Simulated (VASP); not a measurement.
# MnSn2 (I4/mcm) in VASP: single point with r2SCAN

Aim: the single point of MnSn2 with r2SCAN.

All numbers are computed with VASP 6.6.1; they aren't measurements. Logs are shortened: lines on timing, memory, paths and dates and some standing lists are left out, and cuts for length are marked.

## Step 1: The cell of the first run

The structure is tetragonal, space group I4/mcm (No. 140). The conventional cell has a = 6.759 Å, b = 6.759 Å, c = 5.606 Å, α = 90.00°, β = 90.00°, γ = 90.00°. Mn (site symmetry 422) has 2 Mn at 2.80 Å and 8 Sn at 2.90 Å within 3.7 Å. Sn (site symmetry m2m) has 4 Mn at 2.90 Å and 11 Sn at 3.10 to 3.58 Å within 3.8 Å.

## Step 2: Single point, r2SCAN, collinear spin, ferromagnetic start

Input file POSCAR:

```
MnSn2
1.0
   -3.3793318295      3.3793318295      2.8030100048
    3.3793318295     -3.3793318295      2.8030100048
    3.3793318295      3.3793318295     -2.8030100048
Mn Sn
2 4
Direct
    0.7500000000      0.7500000000      0.0000000000
    0.2500000000      0.2500000000      0.0000000000
    0.1619407183      0.6619407183      0.8238814367
    0.6619407183      0.8380592817      0.5000000000
    0.8380592817      0.3380592817      0.1761185633
    0.3380592817      0.1619407183      0.5000000000
```

Input file INCAR.step1:

```
SYSTEM = MnSn2
ALGO = Normal
EDIFF = 1E-4
ENCUT = 520
GGA = PE
ISMEAR = 0
ISPIN = 2
LASPH = .True.
LCHARG = .False.
LMAXMIX = 4
LREAL = .False.
LWAVE = .True.
MAGMOM = 3.86 3.86 0 0 0 0
NBANDS = 54
NELM = 150
PREC = Accurate
SIGMA = 0.1
```

Input file INCAR.step2:

```
SYSTEM = MnSn2
ALGO = Normal
EDIFF = 1E-7
ENCUT = 520
ISIF = 2
ISMEAR = 0
ISPIN = 2
ISTART = 1
LASPH = .True.
LCHARG = .False.
LMAXMIX = 4
LMIXTAU = .True.
LORBIT = 11
LREAL = .False.
LWAVE = .False.
MAGMOM = 3.86 3.86 0 0 0 0
METAGGA = R2SCAN
NBANDS = 54
NELM = 150
PREC = Accurate
SIGMA = 0.1
```

Input file KPOINTS:

```
k-points
0
Gamma
  4 4 4
  0 0 0
```

Potentials or basis: VASP PAW PBE potentials, release 64 (Mn_pv, Sn_d).

The run is started by

```sh
cat potpaw_PBE.64/Mn_pv/POTCAR potpaw_PBE.64/Sn_d/POTCAR > POTCAR
cp INCAR.step1 INCAR
mpirun -np 1 vasp_std > vasp.out
cp INCAR.step2 INCAR
mpirun -np 1 vasp_std > vasp.out
```

OUTCAR:

```text
SYSTEM = MnSn2
   EDIFF = 1E-7
   ENCUT = 520
   ISIF = 2
   ISMEAR = 0
   ISPIN = 2
   ISTART = 1
   LASPH = .True.
   LORBIT = 11
   LREAL = .False.
   METAGGA = R2SCAN
   NELM = 150
   PREC = Accurate

 ion  position               nearest neighbor table
   1  0.750  0.750  0.000-   2 2.80   2 2.80   5 2.90   3 2.90   3 2.90   5 2.90   4 2.90   4 2.90
                             6 2.90   6 2.90
   2  0.250  0.250  0.000-   1 2.80   1 2.80   5 2.90   3 2.90   3 2.90   5 2.90   6 2.90   6 2.90
                             4 2.90   4 2.90
   3  0.162  0.662  0.824-   1 2.90   2 2.90   1 2.90   2 2.90   5 3.10   5 3.27   5 3.27   4 3.56
                             6 3.56   6 3.56   4 3.56   4 3.58   6 3.58   6 3.58   4 3.58
   4  0.662  0.838  0.500-   1 2.90   1 2.90   2 2.90   2 2.90   6 3.10   6 3.27   6 3.27   3 3.56
                             5 3.56   3 3.56   5 3.56   3 3.58   5 3.58   5 3.58   3 3.58
   5  0.838  0.338  0.176-   1 2.90   2 2.90   1 2.90   2 2.90   3 3.10   3 3.27   3 3.27   6 3.56
                             4 3.56   6 3.56   4 3.56   6 3.58   4 3.58   6 3.58   4 3.58
   6  0.338  0.162  0.500-   2 2.90   2 2.90   1 2.90   1 2.90   4 3.10   4 3.27   4 3.27   3 3.56
                             5 3.56   3 3.56   5 3.56   3 3.58   5 3.58   3 3.58   5 3.58

  LATTYP: Found a body centered tetragonal cell.
 ALAT       =     6.7586636590
 C/A-ratio  =     0.8294568708

  Lattice vectors:

 A1 = (  -3.3793318295,   3.3793318295,   2.8030100048)
 A2 = (   3.3793318295,  -3.3793318295,   2.8030100048)
 A3 = (   3.3793318295,   3.3793318295,  -2.8030100048)

Analysis of symmetry for initial positions (statically):
=====================================================================
 Subroutine PRICEL returns:
 Original cell was already a primitive cell.

 Routine SETGRP: Setting up the symmetry group for a
 body centered tetragonal supercell.

 Subroutine GETGRP returns: Found 16 space group operations
 (whereof  8 operations were pure point group operations)
 out of a pool of 16 trial point group operations.

The static configuration has the point symmetry C_4h.
 The point group associated with its full space group is D_4h.

Analysis of symmetry for dynamics (positions and initial velocities):
=====================================================================
 Subroutine PRICEL returns:
 Original cell was already a primitive cell.

 Routine SETGRP: Setting up the symmetry group for a
 body centered tetragonal supercell.

 Subroutine GETGRP returns: Found 16 space group operations
 (whereof  8 operations were pure point group operations)
 out of a pool of 16 trial point group operations.

The dynamic configuration has the point symmetry C_4h.
 The point group associated with its full space group is D_4h.

Analysis of structural, dynamic, and magnetic symmetry:
[... 152 lines left out ...]
  ---------------------------------------------------
  free energy    TOTEN  =      -128.56624158 eV

  energy without entropy =     -128.55792487  energy(sigma->0) =     -128.56208322

 E-fermi :   8.8419     XC(G=0): -12.0841

 val. band max:        8.8413728052   @ k =   0.2500   0.2500  -0.0000
 cond. band min:       8.9607837733   @ k =   0.5000   0.5000  -0.0000
 fundamental gap:      0.1194109682
 Fermi energy:         8.8418676395

 spin component 1

 k-point     1 :       0.0000    0.0000    0.0000
  band No.  band energies     occupation
      1     -43.5055      1.00000
      2     -43.5013      1.00000
      3     -43.5012      1.00000
      4     -43.4905      1.00000
      5     -43.4904      1.00000
      6     -43.3937      1.00000
[... 717 lines left out ...]
     52      13.9105      0.00000
     53      14.5692      0.00000
 Fermi energy:         8.8418676395

 spin component 2

 k-point     1 :       0.0000    0.0000    0.0000
  band No.  band energies     occupation
      1     -38.4400      1.00000
      2     -38.4399      1.00000
      3     -38.4251      1.00000
      4     -38.4249      1.00000
      5     -38.4162      1.00000
      6     -38.2765      1.00000
[... 717 lines left out ...]
     52      14.7004      0.00000
     53      15.0373      0.00000
 [bands above 53 left out]

------------------------ aborting loop because EDIFF is reached ----------------------------------------

  FORCE on cell =-STRESS in cart. coord.  units (eV):
  Direction    XX          YY          ZZ          XY          YZ          ZX
  --------------------------------------------------------------------------------------
  -------------------------------------------------------------------------------------
  Total       -0.0009948     -0.0009948     -0.1917318      0.0000000      0.0000000      0.0000000
  in kB       -0.0124477     -0.0124477     -2.3991557      0.0000000      0.0000000      0.0000000
  external PRESSURE =      -0.8080170 kB  Pullay stress =       0.0000000 kB

 VOLUME and BASIS-vectors are now :
 -----------------------------------------------------------------------------
  energy-cutoff  :      520.00
  volume of cell :      128.04
      direct lattice vectors                 reciprocal lattice vectors
    -3.379331829  3.379331829  2.803010005     0.000000000  0.147958243  0.178379670
     3.379331829 -3.379331829  2.803010005     0.147958243  0.000000000  0.178379670
     3.379331829  3.379331829 -2.803010005     0.147958243  0.147958243  0.000000000

 POSITION                                       TOTAL-FORCE (eV/Angst)
 -----------------------------------------------------------------------------------
      0.00000      0.00000      4.20452        -0.000000      0.000000      0.000000
      0.00000      0.00000      1.40151        -0.000000      0.000000      0.000000
      4.47383      1.09450     -0.00000         0.012689      0.012689      0.000000
      2.28483      1.09450      2.80301        -0.012689      0.012689      0.000000
     -1.09450      2.28483      2.80301        -0.012689     -0.012689     -0.000000
      1.09450      2.28483      0.00000         0.012689     -0.012689      0.000000
 -----------------------------------------------------------------------------------
    total drift:                                0.000000      0.000000      0.000000

  FREE ENERGIE OF THE ION-ELECTRON SYSTEM (eV)
  ---------------------------------------------------
  free  energy   TOTEN  =      -128.5662415779 eV

  energy  without entropy=     -128.5579248687  energy(sigma->0) =     -128.56208322

 total charge

# of ion       s       p       d       tot
------------------------------------------
    1        0.291   6.217   5.012  11.520
    2        0.291   6.217   5.012  11.520
    3        1.185   1.105   9.990  12.280
    4        1.185   1.105   9.990  12.280
    5        1.185   1.105   9.990  12.280
    6        1.185   1.105   9.990  12.280
--------------------------------------------------
tot          5.323  16.855  49.984  72.162

 magnetization (x)

# of ion       s       p       d       tot
------------------------------------------
    1        0.029   0.017   3.625   3.671
    2        0.029   0.017   3.625   3.671
    3        0.002  -0.130  -0.002  -0.130
    4        0.002  -0.130  -0.002  -0.130
    5        0.002  -0.130  -0.002  -0.130
    6        0.002  -0.130  -0.002  -0.130
--------------------------------------------------
tot          0.068  -0.486   7.244   6.825
```

OSZICAR.step1:

```text
N       E                     dE             d eps       ncg     rms          rms(c)
DAV:   1     0.991492981668E+03    0.99149E+03   -0.41160E+04  2972   0.244E+03
DAV:   2     0.121552439487E+03   -0.86994E+03   -0.83972E+03  2808   0.687E+02
DAV:   3    -0.255547511460E+02   -0.14711E+03   -0.14151E+03  2918   0.229E+02
DAV:   4    -0.347264096357E+02   -0.91717E+01   -0.89775E+01  3284   0.595E+01
DAV:   5    -0.349945627189E+02   -0.26815E+00   -0.26794E+00  3244   0.111E+01    0.160E+01
DAV:   6    -0.410123150952E+02   -0.60178E+01   -0.39660E+01  2948   0.348E+01    0.343E+01
DAV:   7    -0.330422602419E+02    0.79701E+01   -0.18418E+01  2962   0.308E+01    0.548E+00
DAV:   8    -0.332087950217E+02   -0.16653E+00   -0.14778E+00  2934   0.523E+00    0.228E+00
DAV:   9    -0.331852697207E+02    0.23525E-01   -0.19791E-01  3248   0.232E+00    0.118E+00
DAV:  10    -0.331939878899E+02   -0.87182E-02   -0.21378E-02  3054   0.926E-01    0.552E-01
DAV:  11    -0.331954503871E+02   -0.14625E-02   -0.35044E-03  3142   0.321E-01    0.277E-01
DAV:  12    -0.331954208054E+02    0.29582E-04   -0.92428E-04  2296   0.170E-01
   1 F= -.33195421E+02 E0= -.33183470E+02  d E =-.239024E-01  mag=     5.3285
```

Wall time 9.8 min (1 thread of AMD EPYC 9R45 (Zen 5), shared host); peak memory 0.38 GiB.

Results:

- Free energy: -128.5662 eV
- Pressure: -0.1 GPa
- Largest force: 0.018 eV/Å
- Net moment: 6.75 μB per cell
- Site moments: Mn +3.67; Sn -0.13 μB
- Valence electrons inside the program's atomic spheres: Mn 11.52; Sn 12.28

Forces in eV/Å, atoms in the order of the input:
```
Mn   0.000  0.000  0.000
Mn   0.000  0.000  0.000
Sn   0.013  0.013  0.000
Sn  -0.013  0.013  0.000
Sn  -0.013 -0.013  0.000
Sn   0.013 -0.013  0.000
```

Caveat: the k points lie up to 0.36 Å⁻¹ apart; the PAW data sets were made with another functional, which shifts forces and pressure a little; spin-orbit coupling is left out, which moves the levels of the heavy elements.
